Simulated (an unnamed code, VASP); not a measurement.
## SiC30 in VASP and in the unnamed code

```
CELL_PARAMETERS angstrom
0.00000 0.00000 7.13485
-4.92948 4.26905 3.56743
-4.92948 -4.26905 3.56743
ATOMIC_POSITIONS crystal
Si 0.37500 0.62770 0.62230
C 0.87500 0.54513 0.70487
C 0.24236 0.92050 0.59479
C 0.75021 0.91778 0.58179
C 0.12550 0.29311 0.45589
C 0.63241 0.28526 0.44993
C 0.99979 0.66821 0.33222
C 0.50764 0.65521 0.32950
C 0.37500 0.04340 0.20660
C 0.87500 0.04437 0.20563
C 0.24931 0.42575 0.07563
C 0.75312 0.41798 0.07578
C 0.11759 0.80007 0.96474
C 0.62450 0.79411 0.95689
C 0.99688 0.17422 0.83202
C 0.50069 0.17437 0.82425
C 0.50764 0.33488 0.64983
C 0.99979 0.33760 0.66283
C 0.87500 0.71027 0.53973
C 0.24932 0.08100 0.42037
C 0.75312 0.08115 0.41261
C 0.12549 0.46128 0.28773
C 0.63240 0.45530 0.27989
C 0.50068 0.82963 0.16900
C 0.99688 0.83739 0.16885
C 0.37500 0.21195 0.03805
C 0.87500 0.21099 0.03901
C 0.24236 0.60017 0.91512
C 0.75021 0.58717 0.91240
C 0.11760 0.97011 0.79470
C 0.62451 0.96227 0.78872
```

Change from the starting cell: Si after trading places with the vacancy, charge +0, atoms relaxed.

Alike in both runs: functional PBE; dispersion D3(BJ); k mesh 4 × 4 × 4; occupations gaussian, width 0.1 eV; no spin polarisation.

The unnamed code relaxed the structure, and its values are those at the end. VASP's run is a single point on that final structure, the one shown.

```csv
,VASP,unnamed code
version,VASP 6.6.1,unnamed code
potentials or method,"VASP PAW PBE potentials, release 64 (Si, C)","scalar-relativistic, plane waves, PAW"
plane-wave cutoff (eV),520,420
valence electrons in the cell,124,124
```

The unnamed code gave:

```
gap on the k mesh at the Fermi level (eV) : none
rms of the force components (eV/Å)        : 0.003
```

Problem. What did VASP give for the same quantities?

Solution. gap on the k mesh at the Fermi level (eV): none; rms of the force components (eV/Å): 0.011.

A gap of «none» marks a metal or a gap that the smearing closes.

Time and hardware:

|  | VASP | unnamed code |
| --- | --- | --- |
| wall time | not given | 175 s |
| run on | 1 core | 4 threads |
| processor | Intel Xeon Platinum 8559C (Emerald Rapids) | Arm Neoverse V1 |
| launch command | `mpirun -np 1 vasp_std > vasp.out` | `dft run input.yaml --threads 4 --pin off --max-ram 10240MiB --backend cpu --events-out ev --progress --plain --runs-dir out` |

Each run was timed once on a host shared with other jobs, which can slow it. The unnamed code's time covers its whole relaxation, of 7 steps. The unnamed code was a development build. These times show the scale of the cost.
